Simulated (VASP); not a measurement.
Here is a VASP 6.6.1 calculation.

The input INCAR:

```
  PREC = Accurate
  ENCUT = 520
  EDIFF = 1E-6
  ISMEAR = -1
  SIGMA = 0.01
  LREAL = F
  LASPH = T
  NELM = 120
  ALGO = Normal
  ISIF = 2
  LWAVE = F
  LCHARG = T
  GGA = PE
  LELF = T
  LVHAR = T
  NELECT = 244.0
  NBANDS = 141
  GGA_COMPAT = F
```

File KPOINTS:

```
Automatic mesh
0
Gamma
  1 1 1
  0.25 0.25 0.25
```

File POSCAR:

```
Ga10SiO18
1.0
    0.0000000000      9.2496621800      0.0000000000
   -1.3977182400      0.0000000000      5.7085775500
    6.2279771500     -1.5416103600      0.0067278600
Si Ga O
1 10 18
Direct
    0.3011166582      0.7085260843      0.8500327962
    0.2144950514      0.3222687620      0.3064540670
    0.3058749529      0.2114323390      0.8274691304
    0.0324303461      0.7816128448      0.1516769421
    0.5520634980      0.3187653922      0.3171941957
    0.6432034344      0.2218776127      0.8086436840
    0.4218770712      0.8418361087      0.4634889652
    0.7894376116      0.6735319291      0.6581216924
    0.8907467382      0.3119365267      0.3029412806
    0.9637723165      0.1854376362      0.7871556765
    0.6761264535      0.7884716635      0.1399201065
    0.1772291111      0.7518783400     -0.0114170184
    0.1601672362      0.2340821948      0.9745502925
    0.2715452031      0.4459026603      0.6740752544
    0.0562303842      0.5402959008      0.2971153219
    0.0592295196      0.0955811442      0.3123766292
    0.2922169670      0.8895218525      0.6744377535
    0.4709934977      0.7484254151      0.0036382365
    0.5017014353      0.2530348890      0.9796151034
    0.6260233501      0.4379661094      0.6372754948
    0.3826751138      0.5339716164      0.3159426922
    0.3849554643      0.1117974013      0.3568541139
    0.6138164584      0.9125772103      0.6388695264
    0.8295115369      0.7456659250     -0.0124496500
    0.8355128732      0.2512877086      0.9801969832
    0.9244595714      0.4078448410      0.6196765146
    0.7125652918      0.5630404594      0.3118188897
    0.7098282100      0.1015738480      0.2829743234
    0.9286647057      0.8866729524      0.6350740960
```

Potentials or basis: VASP PAW PBE potentials, release 64 (Si, Ga_d, O).

Launch:

```sh
$ cat potpaw_PBE.64/Si/POTCAR potpaw_PBE.64/Ga_d/POTCAR potpaw_PBE.64/O/POTCAR > POTCAR
$ mpirun -np 1 vasp_std > vasp.out
```

What does it give for the largest force?

0.320 eV/Å.

Forces in eV/Å, atoms in the order of the input:
```
Si  -0.039  0.228  0.019
Ga  -0.002 -0.016  0.001
Ga  -0.008 -0.017 -0.005
Ga   0.000  0.031  0.009
Ga   0.001 -0.005 -0.001
Ga   0.043 -0.019 -0.052
Ga  -0.302 -0.093 -0.047
Ga   0.041 -0.068  0.037
Ga   0.014  0.000  0.026
Ga  -0.010 -0.040  0.013
Ga   0.049  0.014  0.006
O    0.044  0.052  0.012
O   -0.010 -0.020  0.014
O   -0.038  0.105 -0.007
O    0.015  0.002  0.033
O    0.033  0.012 -0.015
O   -0.025  0.013 -0.005
O   -0.039  0.063 -0.014
O    0.044 -0.020 -0.006
O    0.040 -0.023 -0.024
O    0.004 -0.004  0.009
O   -0.054  0.008  0.012
O    0.116 -0.065 -0.084
O    0.026  0.009 -0.007
O    0.040 -0.023  0.020
O    0.025  0.000  0.041
O    0.020 -0.024 -0.021
O    0.028 -0.005  0.003
O   -0.057 -0.091  0.035
```

Caveat: the k points lie up to 1.10 Å⁻¹ apart, too coarse for converged energies, forces and pressures; the cell carries a net charge on a neutralising background, which shifts energy and pressure.

The PBE single point behind this (29 atoms in its input) needed 2.8 min of wall time on one MPI rank of Intel Xeon 8259CL. The host was shared with other jobs.
